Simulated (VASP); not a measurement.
# LiF (P1) in VASP: relaxation of cell and atoms with PBE

Aim: the relaxation of cell and atoms of LiF with PBE.

Everything below comes from runs of VASP 6.6.1. Logs are shortened: lines on timing, memory, paths and dates and some standing lists are left out, and cuts for length are marked.

**1. The cell of the first run**

The typed cell holds 12 atoms: a = 2.960 Å, b = 2.911 Å, c = 14.523 Å, α = 88.48°, β = 91.27°, γ = 118.61°.

**2. Relaxation of cell and atoms, PBE**

Contents of INCAR:

```
SYSTEM = LiF
ALGO = Normal
EDIFF = 1E-6
EDIFFG = -0.025
ENCUT = 600
GGA = PE
IBRION = 2
ISIF = 3
ISMEAR = 0
LASPH = .True.
LCHARG = .False.
LREAL = .False.
LWAVE = .False.
NELM = 60
NSW = 80
PREC = Accurate
SIGMA = 0.1
```

Contents of KPOINTS:

```
k-points
0
Gamma
  6 6 1
  0 0 0
```

Contents of POSCAR:

```
LiF
1.0
   -2.9598594212     -0.0498380801     -0.0329251721
    1.4367060218     -2.5317221690      0.0388368123
    0.1637515889     -0.1283054105     14.5210309786
Li F
6 6
Direct
    0.4677326131      0.4700226142      0.1691850099
    0.5063780958      0.5001758585      0.6650738292
   -0.0491381737      0.4657885216      0.3276891278
    0.0404980571      0.5240378886      0.8311451001
    0.5124674063      1.0275288391      0.0004567654
    0.5343163334      1.0058563003      0.5017506155
    0.0056724541      0.5194689711      0.0848955705
    0.0124100166      0.5234733854      0.5818856483
    0.4930112374      0.4586418228      0.4165241371
    0.4882695890      0.5023746034      0.9193800679
    0.0099737010      0.0145439338      0.2528109274
   -0.0215913302     -0.0119127389      0.7492032010
```

Potentials or basis: VASP PAW PBE potentials, release 64 (Li_sv, F).

The run is started by

```
$ cat potpaw_PBE.64/Li_sv/POTCAR potpaw_PBE.64/F/POTCAR > POTCAR
$ mpirun -np 1 vasp_std > vasp.out
```

OUTCAR:

```text
SYSTEM = LiF
   EDIFF = 1E-6
   EDIFFG = -0.025
   ENCUT = 600
   GGA = PE
   IBRION = 2
   ISIF = 3
   ISMEAR = 0
   LASPH = .True.
   LREAL = .False.
   NELM = 60
   NSW = 80
   PREC = Accurate

 ion  position               nearest neighbor table
   1  0.468  0.470  0.169-  11 1.83   7 1.87   7 1.98  11 2.04
   2  0.506  0.500  0.665-  12 1.89   8 1.90   8 1.92  12 1.98
   3  0.951  0.466  0.328-  11 1.80  11 1.85   9 1.88   9 2.04
   4  0.040  0.524  0.831-  10 1.84  12 1.85  12 1.92  10 2.08
   5  0.512  0.028  0.000-  10 1.82   7 1.92  10 1.93   7 1.95
   6  0.534  0.006  0.502-   9 1.83   8 1.90   8 1.90   9 2.00
   7  0.006  0.519  0.085-   1 1.87   5 1.92   5 1.95   1 1.98
   8  0.012  0.523  0.582-   6 1.90   2 1.90   6 1.90   2 1.92
   9  0.493  0.459  0.417-   6 1.83   3 1.88   6 2.00   3 2.04
  10  0.488  0.502  0.919-   5 1.82   4 1.84   5 1.93   4 2.08
  11  0.010  0.015  0.253-   3 1.80   1 1.83   3 1.85   1 2.04
  12  0.978  0.988  0.749-   4 1.85   2 1.89   4 1.92   2 1.98

  LATTYP: Found a triclinic cell.
 ALAT       =     2.9112281999
 B/A-ratio  =     1.0169117194
 C/A-ratio  =     4.9884516256
 COS(alpha) =     0.0222451641
 COS(beta)  =     0.0265868108
 COS(gamma) =     0.4789130073

  Lattice vectors:

 A1 = (   1.4367060218,  -2.5317221690,   0.0388368123)
 A2 = (   2.9598594212,   0.0498380801,   0.0329251721)
 A3 = (   0.1637515889,  -0.1283054105,  14.5210309786)

Analysis of symmetry for initial positions (statically):
=====================================================================
 Subroutine PRICEL returns:
 Original cell was already a primitive cell.

 Routine SETGRP: Setting up the symmetry group for a
 triclinic supercell.

 Subroutine GETGRP returns: Found  1 space group operations
 (whereof  1 operations were pure point group operations)
 out of a pool of  2 trial point group operations.

The static configuration has the point symmetry C_1 .

Analysis of symmetry for dynamics (positions and initial velocities):
=====================================================================
 Subroutine PRICEL returns:
 Original cell was already a primitive cell.

 Routine SETGRP: Setting up the symmetry group for a
 triclinic supercell.

 Subroutine GETGRP returns: Found  1 space group operations
 (whereof  1 operations were pure point group operations)
 out of a pool of  2 trial point group operations.

The dynamic configuration has the point symmetry C_1 .

 Subroutine INISYM returns: Found  1 space group operations
 (whereof  1 operations are pure point group operations),
 and found     1 'primitive' translations

----------------------------------------------------------------------------------------

[... 126 lines left out ...]
     AMIX     =   0.40;   BMIX     =  1.00
     AMIX_MAG =   1.60;   BMIX_MAG =  1.00
  volume/ion in A,a.u.               =       9.15        61.76
  Fermi-wavevector in a.u.,A,eV,Ry     =   1.338290  2.529001 24.368305  1.791020
  Thomas-Fermi vector in A             =   2.466772
   LORBIT       =      0    0 simple, 1 ext, 2 COOP (PROOUT), +10 PAW based schemes
   GGA     = PE    functional components
   LHFCALC =     F    Hartree Fock is set to
   AEXX    =    0.0000 exact exchange contribution
   IVDW    =     0    specifies the selected vdW correction
   LEPSILON=     F    determine dielectric tensor
   LRPA    =     F    only Hartree local field effects (RPA)
 conjugate gradient relaxation of ions
 non-spin polarized calculation
 Gauss-broadening in eV      SIGMA  =   0.10
  energy-cutoff  :      600.00
  volume of cell :      109.83
 maximum number of plane-waves:      3704
   NGX = 11   NGY = 11   NGZ = 57

--------------------------------------- Ionic step        1  -------------------------------------------

 number of electron      60.0000009 magnetization

 Free energy of the ion-electron system (eV)
  ---------------------------------------------------
  ext. energy  EPLUGINS =         0.00000000
  ---------------------------------------------------
  free energy    TOTEN  =       -56.95951963 eV

  energy without entropy =      -56.95951963  energy(sigma->0) =      -56.95951963

------------------------ aborting loop because EDIFF is reached ----------------------------------------

  FORCE on cell =-STRESS in cart. coord.  units (eV):
  Direction    XX          YY          ZZ          XY          YZ          ZX
  --------------------------------------------------------------------------------------
  -------------------------------------------------------------------------------------
  Total        0.1526787      0.9328960      1.8172569     -1.1800951      0.5995585     -0.5425940
  in kB        2.2272236     13.6087645     26.5095153    -17.2148192      8.7461512     -7.9151742
  external PRESSURE =      14.1151678 kB  Pullay stress =       0.0000000 kB
[... 119 lines left out ...]
  FREE ENERGIE OF THE ION-ELECTRON SYSTEM (eV)
  ---------------------------------------------------
  free  energy   TOTEN  =       -57.0929904234 eV

  energy  without entropy=      -57.0929904234  energy(sigma->0) =      -57.09299042

 E-fermi :   0.1629     XC(G=0):  -9.8861

 val. band max:       -0.3394202005   @ k =   0.0000   0.0000   0.0000
 cond. band min:       7.6832595590   @ k =   0.0000   0.0000   0.0000
 fundamental gap:      8.0226797595
 Fermi energy:         0.1628785491

 k-point     1 :       0.0000    0.0000    0.0000
  band No.  band energies     occupation
      1     -42.4423      2.00000
      2     -42.3561      2.00000
      3     -42.2795      2.00000
      4     -41.8824      2.00000
      5     -41.6608      2.00000
      6     -41.5917      2.00000
[... 789 lines left out ...]
     36      13.6762      0.00000
     37      14.2191      0.00000

[... ionic steps 4 to 50 ...]

--------------------------------------- Ionic step       51  -------------------------------------------

 number of electron      60.0000050 magnetization

------------------------ aborting loop because EDIFF is reached ----------------------------------------
[... 87 lines left out ...]
--------------------------------------- Ionic step       53  -------------------------------------------

 number of electron      60.0000013 magnetization

 Free energy of the ion-electron system (eV)
  ---------------------------------------------------
  ext. energy  EPLUGINS =         0.00000000
  ---------------------------------------------------
  free energy    TOTEN  =       -57.90458745 eV

  energy without entropy =      -57.90458745  energy(sigma->0) =      -57.90458745

 E-fermi :  -0.6705     XC(G=0):  -9.9024

 val. band max:       -1.1178157418   @ k =   0.0000   0.0000   0.0000
 cond. band min:       7.8135227093   @ k =   0.0000   0.0000   0.0000
 fundamental gap:      8.9313384511
 Fermi energy:        -0.6705211331

 k-point     1 :       0.0000    0.0000    0.0000
  band No.  band energies     occupation
      1     -42.0756      2.00000
      2     -42.0622      2.00000
      3     -42.0609      2.00000
      4     -42.0351      2.00000
      5     -42.0340      2.00000
      6     -42.0206      2.00000
[... 828 lines left out ...]
  FREE ENERGIE OF THE ION-ELECTRON SYSTEM (eV)
  ---------------------------------------------------
  free  energy   TOTEN  =       -57.9045874549 eV

  energy  without entropy=      -57.9045874549  energy(sigma->0) =      -57.90458745

 reached required accuracy - stopping structural energy minimisation
```

OSZICAR:

```text
N       E                     dE             d eps       ncg     rms          rms(c)
DAV:   1     0.613924261766E+03    0.61392E+03   -0.34416E+04  1480   0.198E+03
[... 590 lines left out ...]
DAV:   1    -0.578963799342E+02    0.73019E-02   -0.44282E+00  1480   0.150E+01    0.220E-01
DAV:   2    -0.579045416174E+02   -0.81617E-02   -0.83916E-02  1835   0.193E+00    0.116E-01
DAV:   3    -0.579047035625E+02   -0.16195E-03   -0.39194E-03  2440   0.333E-01    0.699E-02
DAV:   4    -0.579045876387E+02    0.11592E-03   -0.24562E-04  1960   0.164E-01    0.191E-02
DAV:   5    -0.579045873627E+02    0.27599E-06   -0.10082E-04  1968   0.104E-01    0.880E-03
DAV:   6    -0.579045879932E+02   -0.63051E-06   -0.23919E-05  2496   0.473E-02    0.600E-03
DAV:   7    -0.579045874549E+02    0.53831E-06   -0.34366E-06  1672   0.219E-02
  53 F= -.57904587E+02 E0= -.57904587E+02  d E =-.905760E-03
```

CONTCAR:

```text
LiF
   1.00000000000000
    -2.8629816894939983   -0.0008116282566543    0.0007076784722930
     1.4304686509030866   -2.4789547744757070    0.0012337855891863
    -0.0068160847262303   -0.0094723470469605   14.0438056984158681
  Li              F
     6     6
Direct
     0.4157574170795926    0.3300404330775995    0.1663839099020625
     0.4144680109613637    0.3359353617962845    0.6669054487712124
     0.0885026071861034    0.6674175784982096    0.3331052945915660
     0.0815198995500373    0.6713315043389317    0.8334682338382706
     0.7459672043925630    0.9973799562583273    0.9999417259657092
     0.7554456001389163    0.0046280778051306    0.5000845211373746
     0.0795804885753772    0.6598021165203324    0.0831725290743843
     0.0856697255363231    0.6680350075843131    0.5835651362600468
     0.4224234764301126    0.3338284246338959    0.4165929785921629
     0.4120282265273235    0.3312879497048811    0.9167480484036883
     0.7525259609064775    0.9983818436555185    0.2498069323241457
     0.7461113826158009    0.0019317460265673    0.7502252412393798

  0.00000000E+00  0.00000000E+00  0.00000000E+00
  0.00000000E+00  0.00000000E+00  0.00000000E+00
  0.00000000E+00  0.00000000E+00  0.00000000E+00
  0.00000000E+00  0.00000000E+00  0.00000000E+00
  0.00000000E+00  0.00000000E+00  0.00000000E+00
  0.00000000E+00  0.00000000E+00  0.00000000E+00
  0.00000000E+00  0.00000000E+00  0.00000000E+00
  0.00000000E+00  0.00000000E+00  0.00000000E+00
  0.00000000E+00  0.00000000E+00  0.00000000E+00
  0.00000000E+00  0.00000000E+00  0.00000000E+00
  0.00000000E+00  0.00000000E+00  0.00000000E+00
  0.00000000E+00  0.00000000E+00  0.00000000E+00
```

Wall time 67 min (1 thread of Intel Xeon Platinum 8259CL at 2.50GHz (Skylake/Cascade Lake), shared host); peak memory 0.28 GiB.

Results:

```
Free energy                           : -57.9046 eV
Relaxed volume                        : 8.31 Å³/atom
Relaxed cell                          : a = 2.863 Å, b = 2.862 Å, c = 14.044 Å, α = 89.96°, β = 89.96°, γ = 119.97°
Space group after relaxing (to 0.1 Å) : Fm-3m (No. 225)
Energy gained by relaxing             : 78.8 meV/atom
Ionic steps                           : 53
Pressure after relaxing               : 0.0 GPa
Largest force after relaxing          : 0.023 eV/Å
Band gap on the k mesh                : 8.93 eV
```

Forces in eV/Å, atoms in the order of the input:
```
Li  -0.004  0.003  0.009
Li  -0.010  0.002 -0.004
Li   0.002  0.005  0.008
Li   0.001  0.020 -0.002
Li  -0.003  0.006 -0.002
Li  -0.001  0.015 -0.003
F    0.002 -0.023  0.006
F    0.011 -0.009 -0.010
F    0.012 -0.007  0.003
F   -0.003 -0.011 -0.001
F    0.004  0.001 -0.001
F   -0.012 -0.003 -0.003
```

The path:
| step | energy change (eV) | largest force (eV/Å) | pressure (GPa) | volume (Å³) |
| --- | --- | --- | --- | --- |
| 1 | 0.0000 | 0.8578 | 1.41 | 109.83 |
| 3 | -0.1335 | 0.2745 | -0.60 | 112.46 |
| 5 | -0.1682 | 0.1426 | -0.27 | 111.37 |
| 7 | -0.1750 | 0.0749 | 0.17 | 110.50 |
| 9 | -0.1789 | 0.0772 | -0.04 | 110.84 |
| 11 | -0.1853 | 0.0981 | -0.20 | 111.03 |
| 13 | -0.1890 | 0.2763 | -0.46 | 111.30 |
| 15 | -0.1943 | 0.3098 | -0.53 | 111.26 |
| 17 | -0.2173 | 0.4507 | -0.84 | 111.10 |
| 19 | -0.2586 | 1.0456 | -2.16 | 110.46 |
| 21 | -0.2685 | 0.9270 | -2.00 | 110.59 |
| 23 | -0.2794 | 0.9417 | -2.05 | 110.32 |
| 25 | -0.2958 | 0.9225 | -1.98 | 109.76 |
| 27 | -0.3790 | 0.5975 | -1.63 | 108.42 |
| 29 | -0.4483 | 1.0199 | 0.78 | 103.13 |
| 31 | -0.5196 | 0.5329 | -0.11 | 104.23 |
| 33 | -0.6663 | 0.7304 | 2.43 | 98.30 |
| 35 | -0.7569 | 0.3843 | 0.93 | 99.98 |
| 37 | -0.8498 | 0.2123 | -0.19 | 100.89 |
| 39 | -0.8911 | 0.2049 | -0.50 | 100.85 |
| 41 | -0.9141 | 0.1775 | -0.07 | 100.01 |
| 43 | -0.9314 | 0.1429 | 0.15 | 99.54 |
| 45 | -0.9366 | 0.0639 | -0.03 | 99.75 |
| 47 | -0.9399 | 0.0413 | -0.06 | 99.77 |
| 49 | -0.9414 | 0.0343 | 0.01 | 99.66 |
| 51 | -0.9432 | 0.0452 | 0.03 | 99.62 |
| 53 | -0.9451 | 0.0235 | -0.03 | 99.69 |

Final structure:
```
Li F
1.0
    -2.86298   -0.00081    0.00071
     1.43047   -2.47895    0.00123
    -0.00682   -0.00947   14.04381
Li F
6 6
Direct
  0.41576 0.33004 0.16638
  0.41447 0.33594 0.66691
  0.08850 0.66742 0.33311
  0.08152 0.67133 0.83347
  0.74597 0.99738 0.99994
  0.75545 0.00463 0.50008
  0.07958 0.65980 0.08317
  0.08567 0.66804 0.58357
  0.42242 0.33383 0.41659
  0.41203 0.33129 0.91675
  0.75253 0.99838 0.24981
  0.74611 0.00193 0.75023
```

Caveat: the k points lie up to 0.45 Å⁻¹ apart in the final cell; the cutoff is under 1.25 times the usual one of these potentials, so pressure, stress and relaxed cells hold a basis-set (Pulay) error.
